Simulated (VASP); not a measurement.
Ta2AlF3: single point with PBE

Ta2AlF3:

```
CELL_PARAMETERS angstrom
2.54609 1.46998 3.58507
-2.54609 1.46998 3.58507
0.00000 -2.93997 3.58507
ATOMIC_POSITIONS crystal
Ta 0.85506 0.85506 0.85506
Ta 0.14494 0.14494 0.14494
Al 0.50000 0.50000 0.50000
F 0.50000 0.50000 0.00000
F 0.00000 0.50000 0.50000
F 0.50000 0.00000 0.50000
```

The cell was generated, and may not be a known phase.

```
Program             : VASP 6.6.1
Task                : single point
Functional          : PBE
Potentials or basis : VASP PAW PBE potentials, release 64 (Ta_pv, Al, F)
Cutoff              : 520 eV
k mesh              : 6 × 6 × 6
Occupations         : gaussian, width 0.1 eV
Spin                : no spin polarisation
```

The pressure is -0.4 GPa. The largest force is 0.004 eV/Å and the band gap on the k mesh is zero (bands 23 and 24 overlap by 0.30 eV).

Forces on the atoms (eV/Å):
```
Ta   0.000  0.000 -0.004
Ta   0.000  0.000  0.004
Al   0.000  0.000  0.000
F    0.000  0.000  0.000
F    0.000  0.000  0.000
F    0.000  0.000  0.000
```

Stress tensor (GPa, compression positive):
```
-0.33  0.00  0.00
 0.00 -0.33  0.00
 0.00  0.00 -0.52
```

Levels at points of the mesh, in eV from the Fermi level:
```csv
k point,band 19,band 20,band 21,band 22,band 23,band 24,band 25,band 26,band 27,band 28
"(0.00, 0.00, 0.00)",-4.74,-1.37,-0.48,-0.48,0.17,0.17,1.14,1.14,1.99,2.70
"(0.50, 0.00, 0.00)",-2.49,-2.42,-1.92,-0.73,-0.29,0.07,1.13,1.96,2.12,2.46
"(0.50, 0.50, 0.00)",-2.20,-2.10,-1.45,-0.80,-0.21,-0.05,0.94,1.56,2.07,2.16
"(0.50, 0.50, 0.50)",-2.24,-1.74,-1.74,-1.03,0.07,0.07,0.86,0.86,2.20,2.20
```

Wall time 68 s on 1 thread of Intel(R) Xeon(R) Platinum 8259CL CPU @ 2.50GHz (Skylake/Cascade Lake) (shared host), peak memory 0.24 GiB.

Caveat: spin-orbit coupling is left out, which moves the levels of the heavy elements.
